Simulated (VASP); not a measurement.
# Al16N15O (a cell with a defect) in VASP: notebook, part 2 of 2

VASP 6.6.1.

## 3. Single point, PBE

Contents of INCAR:

```
SYSTEM = Al16N15O
PREC = Accurate ; ENCUT = 520
EDIFF = 1E-7 ; ISMEAR = 0
SIGMA = 0.01 ; LREAL = Auto
LASPH = .TRUE. ; NELM = 80
ALGO = Normal ; ISIF = 2
LWAVE = .FALSE. ; LCHARG = .FALSE.
GGA = PE ; NBANDS = 86
NELECT = 130.0
```

Contents of KPOINTS:

```
Automatic mesh
0
Gamma
  1 1 1
  0.25 0.25 0.25
```

Contents of POSCAR:

```
Al16N15O
1.0
    6.2595139128      0.0000000578      0.0000000000
   -3.1297570064      5.4208980350      0.0000000000
    0.0000000000      0.0000000000     10.0348065929
Al N O
16 15 1
Direct
    0.3352572221      0.1667096948      0.2492228664
    0.1686360619      0.3337325960      0.5014733089
    0.3316673542      0.1702533869      0.7506305460
    0.1660697424      0.3360684109      1.0054510148
    0.3367680057      0.6704233871      0.2562251623
    0.1550396179      0.8316938278      0.5016626856
    0.3241154822      0.6684277589      0.7567127398
    0.1662217027      0.8370722267      0.9958895544
    0.8322280489      0.1659753957      0.2566466238
    0.6706826515      0.3502550095      0.5023001414
    0.8339932005      0.1781085763      0.7567930212
    0.6651232800      0.3357777909      0.9958299943
    0.8417072124      0.6606758094      0.2295124678
    0.6697682668      0.8299948576      0.5217045934
    0.8235993436      0.6774799445      0.7350120020
    0.6657739894      0.8367245377      0.9980711559
    0.3363502762      0.1652206975      0.4372725563
    0.1685701810      0.3341397440      0.1944356333
    0.3300272330      0.1721654456      0.9393561022
    0.1660425706      0.3362957843      0.6932895626
    0.3392086204      0.6733302002      0.4456567283
    0.1790963262      0.8392595408      0.1827655003
    0.3274735237      0.6659390075      0.9451206316
    0.1675420031      0.8360044790      0.6938176323
    0.8287804433      0.1627278546      0.4463280827
    0.6627865963      0.3229461665      0.1829095913
    0.8362007657      0.1748454348      0.9452718686
    0.6658520769      0.3340311561      0.6947092846
    0.6719967028      0.8314740198      0.1911250964
    0.8308691116      0.6712560680      0.9380159955
    0.6521983611      0.8502663481      0.7118327645
    0.8895232307      0.6144901805      0.3964477728
```

Potentials or basis: VASP PAW PBE potentials, release 64 (Al, N, O).

Run with:

```sh
$ cat potpaw_PBE.64/Al/POTCAR potpaw_PBE.64/N/POTCAR potpaw_PBE.64/O/POTCAR > POTCAR
$ mpirun -np 1 vasp_std > vasp.out
```

OUTCAR:

```text
SYSTEM = Al16N15O
   PREC = Accurate
   ENCUT = 520
   EDIFF = 1E-7
   ISMEAR = 0
   LREAL = Auto
   LASPH = .TRUE.
   NELM = 80
   ISIF = 2
   GGA = PE
   NELECT = 130.0

 ion  position               nearest neighbor table
   1  0.335  0.167  0.249-  17 1.89  18 1.89  26 1.90  22 1.90   4 3.06   8 3.11  12 3.11   2 3.11
                             5 3.11   9 3.11   6 3.12  10 3.12  13 3.14  13 3.14   9 3.15   5 3.15
   2  0.169  0.334  0.501-  25 1.92  21 1.92  20 1.93  17 1.93   9 3.06   3 3.06   5 3.06  10 3.09
                             6 3.10   1 3.11  14 3.13   7 3.14  11 3.14  14 3.14   6 3.16  10 3.17
   3  0.332  0.170  0.751-  20 1.89  19 1.89  28 1.90  24 1.90   8 3.05  12 3.05   2 3.06  10 3.10
                             6 3.10   7 3.12  11 3.12   4 3.13  15 3.13  15 3.14  11 3.14   7 3.14
   4  0.166  0.336  0.005-  27 1.89  23 1.89  18 1.90  19 1.90   1 3.06  11 3.08   7 3.08   5 3.10
                             9 3.10   3 3.13   8 3.13  12 3.13  16 3.13  16 3.13  12 3.14   8 3.14
   5  0.337  0.670  0.256-  21 1.90  22 1.92  18 1.93  29 1.93   2 3.06  13 3.08   6 3.09   4 3.10
                             9 3.10   1 3.11  16 3.15   1 3.15   9 3.16   8 3.19  13 3.20  14 3.22
   6  0.155  0.832  0.502-  32 1.86  17 1.92  24 1.93  21 1.94  15 2.95  10 3.02  14 3.04   5 3.09
                             3 3.10   2 3.10   1 3.12   7 3.13   2 3.16  13 3.22  14 3.23  10 3.24
[... 748 lines left out ...]
     77      13.0716      0.00000
 [bands above 77 left out]

------------------------ aborting loop because EDIFF is reached ----------------------------------------

  FORCE on cell =-STRESS in cart. coord.  units (eV):
  Direction    XX          YY          ZZ          XY          YZ          ZX
  --------------------------------------------------------------------------------------
  -------------------------------------------------------------------------------------
  Total       11.4214768      7.8859308     24.5908345     -2.7490358      1.6661868     -3.1118206
  in kB       53.7417728     37.1058760    115.7078951    -12.9351099      7.8399524    -14.6421307
  external PRESSURE =      68.8518480 kB  Pullay stress =       0.0000000 kB

 VOLUME and BASIS-vectors are now :
 -----------------------------------------------------------------------------
  energy-cutoff  :      520.00
  volume of cell :      340.50
      direct lattice vectors                 reciprocal lattice vectors
     6.259513913  0.000000058  0.000000000     0.159756813  0.092235641  0.000000000
    -3.129757006  5.420898035  0.000000000    -0.000000002  0.184471279  0.000000000
     0.000000000  0.000000000 10.034806593     0.000000000  0.000000000  0.099653141

 POSITION                                       TOTAL-FORCE (eV/Angst)
 -----------------------------------------------------------------------------------
      1.57679      0.90372      2.50090         0.104247     -0.051408     -0.045878
      0.01108      1.80913      5.03219        -0.060378      0.027341     -0.028778
      1.54322      0.92293      7.53243         0.131828     -0.079069     -0.013565
     -0.01230      1.82179      0.05470        -0.107264      0.065880      0.022768
      0.00974      3.63430      2.57117         0.117016     -0.044032      0.009189
     -1.63253      4.50853      5.03409        -0.167134     -0.042660     -0.001792
[... 24 lines left out ...]
      1.42132      4.60921      7.14310        -0.159044      0.082075      0.096471
      3.64478      3.33109      3.97828         0.295743     -0.172317     -0.056425
 -----------------------------------------------------------------------------------
    total drift:                               -0.006600      0.008771      0.012008

  FREE ENERGIE OF THE ION-ELECTRON SYSTEM (eV)
  ---------------------------------------------------
  free  energy   TOTEN  =      -227.2778230094 eV

  energy  without entropy=     -227.2778230094  energy(sigma->0) =     -227.27782301
```

OSZICAR:

```text
N       E                     dE             d eps       ncg     rms          rms(c)
DAV:   1     0.571109355765E+03    0.57111E+03   -0.61048E+04  1032   0.137E+03
DAV:   2    -0.206938613196E+03   -0.77805E+03   -0.74942E+03  1316   0.273E+02
DAV:   3    -0.263457830838E+03   -0.56519E+02   -0.56142E+02  1248   0.787E+01
DAV:   4    -0.264316022032E+03   -0.85819E+00   -0.85529E+00  1248   0.104E+01
DAV:   5    -0.264332836177E+03   -0.16814E-01   -0.16802E-01  1248   0.144E+00    0.341E+01
DAV:   6    -0.227321929107E+03    0.37011E+02   -0.16047E+02  1200   0.362E+01    0.122E+01
DAV:   7    -0.227413218694E+03   -0.91290E-01   -0.46062E+00  1200   0.708E+00    0.796E+00
DAV:   8    -0.227281062328E+03    0.13216E+00   -0.37693E-01  1208   0.256E+00    0.163E+00
DAV:   9    -0.227273491417E+03    0.75709E-02   -0.63309E-02  1248   0.100E+00    0.569E-01
DAV:  10    -0.227277452057E+03   -0.39606E-02   -0.29669E-02  1248   0.603E-01    0.334E-01
DAV:  11    -0.227277347779E+03    0.10428E-03   -0.40980E-03  1232   0.280E-01    0.165E-01
DAV:  12    -0.227277816059E+03   -0.46828E-03   -0.17503E-03  1128   0.152E-01    0.433E-02
DAV:  13    -0.227277820309E+03   -0.42501E-05   -0.16504E-04  1248   0.515E-02    0.144E-02
DAV:  14    -0.227277823909E+03   -0.36001E-05   -0.32876E-05  1208   0.211E-02    0.123E-02
DAV:  15    -0.227277823089E+03    0.82045E-06   -0.53492E-06  1280   0.977E-03    0.425E-03
DAV:  16    -0.227277823029E+03    0.59653E-07   -0.27905E-06  1216   0.602E-03    0.222E-03
DAV:  17    -0.227277823009E+03    0.19542E-07   -0.51857E-07  1128   0.285E-03
   1 F= -.22727782E+03 E0= -.22727782E+03  d E =-.125492E-47
```

stdout:

```text
POSCAR found type information on POSCAR AlN O
 POSCAR found :  3 types and      32 ions
 scaLAPACK will be used
 LDA part: xc-table for (Slater+PW92), standard interpolation
 POSCAR, INCAR and KPOINTS ok, starting setup
 FFT: planning ... GRIDC
 FFT: planning ... GRID_SOFT
 FFT: planning ... GRID
 WAVECAR not read
 entering main loop
 the old and the new charge density differ
 old charge density:   129.00000 new  130.00000
    0.341E+01
```

Wall time 5.9 min (1 thread of Intel Xeon Platinum 8559C (Emerald Rapids), shared host); peak memory 0.47 GiB.

What came out:

```
Free energy   : -227.2778 eV
Largest force : 0.347 eV/Å
```

Forces on the atoms (eV/Å):
```
Al   0.104 -0.051 -0.046
Al  -0.060  0.027 -0.029
Al   0.132 -0.079 -0.014
Al  -0.107  0.066  0.023
Al   0.117 -0.044  0.009
Al  -0.167 -0.043 -0.002
Al   0.126 -0.058  0.001
Al  -0.122  0.073 -0.020
Al   0.093 -0.068  0.038
Al  -0.033  0.140  0.004
Al   0.108 -0.085 -0.005
Al  -0.143  0.088 -0.004
Al   0.112 -0.076  0.044
Al   0.079 -0.012 -0.159
Al   0.124 -0.056 -0.039
Al  -0.120  0.063  0.020
N   -0.123  0.098  0.215
N   -0.183  0.097 -0.045
N    0.137 -0.098  0.020
N   -0.144  0.086 -0.070
N    0.090 -0.015 -0.033
N   -0.139  0.060  0.070
N    0.182 -0.055 -0.068
N   -0.126  0.136  0.084
N    0.027 -0.064 -0.049
N   -0.113  0.130  0.075
N    0.180 -0.141 -0.084
N   -0.168  0.014  0.060
N   -0.197  0.065 -0.083
N    0.196 -0.107  0.047
N   -0.159  0.082  0.096
O    0.296 -0.172 -0.056
```

Levels at points of the mesh, in eV from the Fermi level:
| k point | band 63 | band 64 | band 65 | band 66 | band 67 | band 68 |
| --- | --- | --- | --- | --- | --- | --- |
| (0.25, 0.25, 0.25) | -4.05 | -3.80 | -0.21 | 1.36 | 2.01 | 2.42 |

Caveat: the k points lie up to 0.58 Å⁻¹ apart; the cell carries a net charge on a neutralising background, which shifts energy and pressure; the cell is charged against a uniform background, so pressure and absolute levels hang on convention.

## 4. Single point, PBE, collinear spin

Contents of INCAR:

```
SYSTEM = Al16N15O
PREC = Accurate
ENCUT = 520
EDIFF = 1E-6
ISMEAR = 0
SIGMA = 0.01
LREAL = Auto
LASPH = .TRUE.
NELM = 150
ALGO = Normal
ISIF = 2
LWAVE = .FALSE.
LCHARG = .FALSE.
ISPIN = 2
MAGMOM = 0 0 0 0 0 0 0 0 0 0.03 0.01 0 0 0.04 0 0 0.05 0 0 0.01 0.03 0.01 0 0.01 0 0 0 0.04 0 0 0.04 0.09
LORBIT = 11
NUPDOWN = 1.0
GGA = PE
NBANDS = 90
```

KPOINTS is that of step 3.

Contents of POSCAR:

```
Al16N15O
1.0
    6.2595139092      0.0000000618      0.0000000000
   -3.1297570081      5.4208980298      0.0000000000
    0.0000000000      0.0000000000     10.0348065900
Al N O
16 15 1
Direct
    0.3342111630      0.1658722006      0.2479953426
    0.1717217184      0.3342704607      0.5024708496
    0.3296207374      0.1647207929      0.7513606631
    0.1651789600      0.3322294847      1.0017888210
    0.3333959424      0.6651921894      0.2489751840
    0.1786814898      0.8383456255      0.4989260698
    0.3287387078      0.6647890305      0.7520394476
    0.1661089882      0.8329992239      0.9980776996
    0.8331916346      0.1647889318      0.2549302183
    0.6565108255      0.3377266150      0.5059349915
    0.8327740725      0.1668579915      0.7539208704
    0.6657645142      0.3314104615      0.9993230650
    0.8393182584      0.6670937831      0.2378996022
    0.6547473470      0.8149479677      0.5080137514
    0.8237239176      0.6624656324      0.7488595801
    0.6655770449      0.8336635505      0.9996261377
    0.3289822824      0.1610229880      0.4357565203
    0.1670756552      0.3305473534      0.1912329555
    0.3306067232      0.1669482276      0.9406198288
    0.1649883523      0.3309434083      0.6928211323
    0.3271283751      0.6657069019      0.4372503789
    0.1724755591      0.8337060552      0.1864975149
    0.3300563975      0.6660932464      0.9413666088
    0.1603950638      0.8286208465      0.6877317887
    0.8273606852      0.1632399583      0.4452740128
    0.6689407816      0.3307094107      0.1899868244
    0.8329844001      0.1681043894      0.9433312754
    0.6644272898      0.3260062715      0.6952170532
    0.6691943185      0.8311234149      0.1909236512
    0.8304329129      0.6667128909      0.9405603292
    0.6634327346      0.8368778661      0.6975494940
    0.8614508449      0.6775683310      0.4229954422
```

Potentials or basis: VASP PAW PBE potentials, release 64 (Al, N, O).

Run with:

```sh
$ cat potpaw_PBE.64/Al/POTCAR potpaw_PBE.64/N/POTCAR potpaw_PBE.64/O/POTCAR > POTCAR
$ mpirun -np 1 vasp_std > vasp.out
```

OUTCAR:

```text
SYSTEM = Al16N15O
   PREC = Accurate
   ENCUT = 520
   EDIFF = 1E-6
   ISMEAR = 0
   LREAL = Auto
   LASPH = .TRUE.
   NELM = 150
   ISIF = 2
   ISPIN = 2
   LORBIT = 11
   NUPDOWN = 1.0
   GGA = PE

 ion  position               nearest neighbor table
   1  0.334  0.166  0.248-  17 1.88  18 1.89  22 1.90  26 1.91   4 3.07  12 3.08   6 3.08   8 3.09
                            13 3.11   2 3.12  10 3.12   9 3.13   5 3.13   5 3.13   9 3.13  13 3.15
   2  0.172  0.334  0.502-  20 1.91  21 1.91  17 1.91  25 1.95  14 3.02  10 3.02   3 3.06   7 3.08
                             9 3.09   5 3.11   1 3.12  11 3.12   6 3.13   6 3.13  10 3.24  14 3.24
   3  0.330  0.165  0.751-  20 1.89  19 1.90  28 1.90  24 1.93  10 3.03   8 3.06   2 3.06  12 3.08
                             6 3.09   4 3.09  15 3.10  11 3.12   7 3.13   7 3.13  11 3.14  15 3.16
   4  0.165  0.332  0.002-  27 1.89  19 1.89  18 1.90  23 1.91   1 3.07   5 3.07  11 3.07   7 3.09
                             3 3.09   9 3.11  12 3.12  16 3.12   8 3.13   8 3.13  16 3.14  12 3.14
   5  0.333  0.665  0.249-  21 1.89  22 1.89  18 1.90  29 1.91   4 3.07   6 3.07  16 3.08  13 3.10
                             8 3.10   2 3.11   1 3.13   9 3.13  14 3.13   1 3.13   9 3.13  13 3.16
   6  0.179  0.838  0.499-  21 1.85  17 1.86  32 1.88  24 1.90  14 3.06  10 3.06   5 3.07   1 3.08
                             7 3.09   3 3.09   2 3.13   2 3.13  15 3.16  13 3.20  10 3.20  14 3.21
   7  0.329  0.665  0.752-  31 1.90  23 1.90  20 1.90  24 1.91  14 3.02   8 3.05   2 3.08  16 3.08
                             4 3.09   6 3.09  15 3.11  11 3.11   3 3.13   3 3.13  11 3.15  15 3.15
   8  0.166  0.833  0.998-  23 1.88  22 1.89  19 1.90  30 1.91  13 2.99   7 3.05   3 3.06   1 3.09
[... 1254 lines left out ...]
 POSITION                                       TOTAL-FORCE (eV/Angst)
 -----------------------------------------------------------------------------------
      1.57286      0.89918      2.48859         0.082633     -0.088877      0.025722
      0.02871      1.81205      5.04220        -0.030461      0.037559      0.004343
      1.54773      0.89293      7.53976         0.111706     -0.044646     -0.010468
     -0.00586      1.80098      0.01795        -0.110355      0.063136      0.007060
      0.00501      3.60594      2.49842         0.138848     -0.049773      0.001521
     -1.50536      4.54459      5.00663        -0.117305      0.032506     -0.013323
[... 24 lines left out ...]
      1.53354      4.53663      6.99977        -0.104973      0.087986     -0.032552
      3.27164      3.67303      4.24468         0.043594      0.019741      0.075382
 -----------------------------------------------------------------------------------
    total drift:                                0.013980     -0.001558      0.015401

  FREE ENERGIE OF THE ION-ELECTRON SYSTEM (eV)
  ---------------------------------------------------
  free  energy   TOTEN  =      -237.2825021628 eV

  energy  without entropy=     -237.2825021628  energy(sigma->0) =     -237.28250216

 total charge

# of ion       s       p       d       tot
------------------------------------------
    1        0.374   0.435   0.000   0.809
    2        0.367   0.417   0.000   0.783
    3        0.373   0.430   0.000   0.804
    4        0.374   0.433   0.000   0.807
    5        0.374   0.432   0.000   0.805
    6        0.373   0.434   0.000   0.807
[... 24 lines left out ...]
   31        1.237   2.616   0.000   3.853
   32        1.571   3.544   0.000   5.115
--------------------------------------------------
tot         25.989  49.526   0.000  75.515

 magnetization (x)

# of ion       s       p       d       tot
------------------------------------------
    1        0.000   0.001   0.000   0.001
    2       -0.000   0.003   0.000   0.003
    3       -0.000   0.000   0.000   0.000
    4        0.000   0.001   0.000   0.001
    5        0.000   0.001   0.000   0.001
    6        0.001   0.004   0.000   0.005
[... 24 lines left out ...]
   31        0.010   0.030   0.000   0.040
   32        0.024   0.054   0.000   0.078
--------------------------------------------------
tot          0.105   0.278   0.000   0.383
```

stdout:

```text
POSCAR found type information on POSCAR AlN O
 POSCAR found :  3 types and      32 ions
 scaLAPACK will be used
 LDA part: xc-table for (Slater+PW92), standard interpolation
 POSCAR, INCAR and KPOINTS ok, starting setup
 FFT: planning ... GRIDC
 FFT: planning ... GRID_SOFT
 FFT: planning ... GRID
 WAVECAR not read
 entering main loop
```

It took 13 min on 1 thread of Intel Xeon Platinum 8559C (Emerald Rapids), shared host; peak memory 0.7 GiB.

What came out:

```yaml
Free_energy: -237.2825 eV
Pressure: 0.6 GPa
Largest_force: 0.229 eV/Å
Net_moment: 1.00 μB per cell
Site_moments: Al +0.00, +0.01, +0.04, +0.05 (each value once); N +0.04, +0.00, +0.01, -0.00 (each value once); O +0.08 μB
Valence_electrons_inside_the_program's_atomic_spheres: Al 0.81, 0.78, 0.80, 0.79, 0.76, 0.82, 0.75 (each value once); N 3.85, 3.84, 3.86, 3.82, 3.78 (each value once); O 5.12
```

Forces in eV/Å, atoms in the order of the input:
```
Al   0.083 -0.089  0.026
Al  -0.030  0.038  0.004
Al   0.112 -0.045 -0.010
Al  -0.110  0.063  0.007
Al   0.139 -0.050  0.002
Al  -0.117  0.033 -0.013
Al   0.104 -0.102  0.001
Al  -0.106  0.063  0.010
Al   0.120 -0.086  0.012
Al  -0.092  0.082  0.017
Al   0.106 -0.023 -0.006
Al  -0.129  0.065  0.005
Al   0.110 -0.019  0.008
Al  -0.012 -0.025 -0.101
Al   0.127 -0.082  0.031
Al  -0.126  0.075  0.028
N    0.005 -0.075  0.077
N   -0.178  0.107 -0.033
N    0.162 -0.090  0.011
N   -0.164  0.068 -0.036
N    0.131 -0.011 -0.119
N   -0.127  0.046 -0.025
N    0.180 -0.082 -0.056
N   -0.158  0.104  0.014
N    0.135 -0.090 -0.011
N   -0.142  0.120  0.036
N    0.160 -0.132 -0.033
N   -0.097  0.034  0.143
N   -0.209  0.088 -0.033
N    0.186 -0.094  0.003
N   -0.105  0.088 -0.033
O    0.044  0.020  0.075
```

Caveat: the k points lie up to 0.58 Å⁻¹ apart; the total moment is fixed, so each spin has its own Fermi level and the state may be an excited one.

## 5. Single point, PBE, collinear spin

Contents of INCAR:

```
PREC = Accurate
ENCUT = 520
EDIFF = 1E-6
ISMEAR = 0
SIGMA = 0.01
LREAL = Auto
LASPH = T
NELM = 150
ALGO = Normal
ISIF = 2
LWAVE = F
LCHARG = T
ISPIN = 2
MAGMOM = 0 0 0 0 0 0 0 0 0 0.03 0.01 0 0 0.04 0 0 0.05 0 0 0.01 0.03 0.01 0 0.01 0 0 0 0.04 0 0 0.04 0.09
LORBIT = 11
NUPDOWN = 1.0
GGA = PE
LELF = T
LVHAR = T
NBANDS = 90
```

KPOINTS is that of step 4.

POSCAR: that of step 4 with these lines changed.

```diff
@@ -2,5 +2,5 @@
 1.0
-    6.2595139092      0.0000000618      0.0000000000
-   -3.1297570081      5.4208980298      0.0000000000
-    0.0000000000      0.0000000000     10.0348065900
+    6.2595139128      0.0000000578      0.0000000000
+   -3.1297570064      5.4208980350      0.0000000000
+    0.0000000000      0.0000000000     10.0348065929
 Al N O
```

Run with:

```sh
$ cat potpaw_PBE.64/Al/POTCAR potpaw_PBE.64/N/POTCAR potpaw_PBE.64/O/POTCAR > POTCAR
$ mpirun -np 1 vasp_std > vasp.out
```

It took 13 min on 1 thread of Intel Xeon Platinum 8559C (Emerald Rapids), shared host; peak memory 0.7 GiB.

Results (log left out):

| Quantity | Value |
| --- | --- |
| Free energy | -237.2825 eV |
| Pressure | 0.6 GPa |
| Largest force | 0.229 eV/Å |
| Net moment | 1.00 μB per cell |
| Site moments | Al +0.00, +0.01, +0.04, +0.05 (each value once); N +0.04, +0.00, +0.01, -0.00 (each value once); O +0.08 μB |
| Valence electrons inside the program's atomic spheres | Al 0.81, 0.78, 0.80, 0.79, 0.76, 0.82, 0.75 (each value once); N 3.85, 3.84, 3.86, 3.82, 3.78 (each value once); O 5.12 |

Forces on the atoms (eV/Å):
```
Al   0.083 -0.089  0.026
Al  -0.030  0.038  0.004
Al   0.112 -0.045 -0.010
Al  -0.110  0.063  0.007
Al   0.139 -0.050  0.002
Al  -0.117  0.033 -0.013
Al   0.104 -0.102  0.001
Al  -0.106  0.063  0.010
Al   0.120 -0.086  0.012
Al  -0.092  0.082  0.017
Al   0.106 -0.023 -0.006
Al  -0.129  0.065  0.005
Al   0.110 -0.019  0.008
Al  -0.012 -0.025 -0.101
Al   0.127 -0.082  0.031
Al  -0.126  0.075  0.028
N    0.005 -0.075  0.077
N   -0.178  0.107 -0.033
N    0.162 -0.090  0.011
N   -0.164  0.068 -0.036
N    0.131 -0.011 -0.119
N   -0.127  0.046 -0.025
N    0.180 -0.082 -0.056
N   -0.158  0.104  0.014
N    0.135 -0.090 -0.011
N   -0.142  0.120  0.036
N    0.160 -0.132 -0.033
N   -0.097  0.034  0.143
N   -0.209  0.088 -0.033
N    0.186 -0.094  0.003
N   -0.105  0.088 -0.033
O    0.044  0.020  0.075
```

Stress tensor (GPa, compression positive):
```
-0.85 -0.40 -0.49
-0.40 -2.06 -0.19
-0.49 -0.19  4.84
```

Caveat: the k points lie up to 0.58 Å⁻¹ apart; the total moment is fixed, so each spin has its own Fermi level and the state may be an excited one.
